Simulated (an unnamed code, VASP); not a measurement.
# Mo in VASP and in the unnamed code

```
CELL_PARAMETERS angstrom
-2.74882 0.00000 0.00000
-1.37441 -2.38055 0.00000
0.00000 0.00000 10.88560
ATOMIC_POSITIONS crystal
Mo 0.00000 0.00000 0.81471
Mo 0.00000 0.00000 0.11639
Mo 0.00000 0.00000 0.34916
Mo 0.00000 0.00000 0.58194
```

Alike in both runs: task single point; functional r2SCAN; k mesh 24 × 24 × 6; occupations gaussian, width 0.15 eV; no spin polarisation.

|  | VASP | unnamed code |
| --- | --- | --- |
| version | VASP 6.6.1 | unnamed code |
| potentials or method | VASP PAW PBE potentials, release 64 (Mo_sv) | scalar-relativistic, plane waves, PAW |
| plane-wave cutoff (eV) | 520 | 500 |
| valence electrons in the cell | 56 | 56 |

The unnamed code gave:

- gap on the k mesh at the Fermi level (eV): none
- pressure (GPa): -5.9
- traceless stress, the component that is largest in VASP (GPa): -6.74
- rms of the force components (eV/Å): 0.390

Problem. Which values does VASP return?

Solution. gap on the k mesh at the Fermi level (eV): none; pressure (GPa): -5.0; traceless stress, the component that is largest in VASP (GPa): -6.64; rms of the force components (eV/Å): 0.405.

VASP's potentials were made for PBE, not for r2SCAN. Atom by atom the forces differ by 0.017 eV/Å (rms over components). A gap of «none» marks a metal or a gap that the smearing closes.

How long it took:

- unnamed code: 39 s of wall time on 2 threads of an Arm Neoverse V1, started by `dft run input.yaml --threads 2 --pin off --max-ram 5120MiB --backend cpu --events-out ev --progress --plain --runs-dir out`.

Each time is that of a single run on a host shared with other jobs, which can slow it. A time includes anything else that the run computed. The unnamed code was a development build. These times show the scale of the cost.
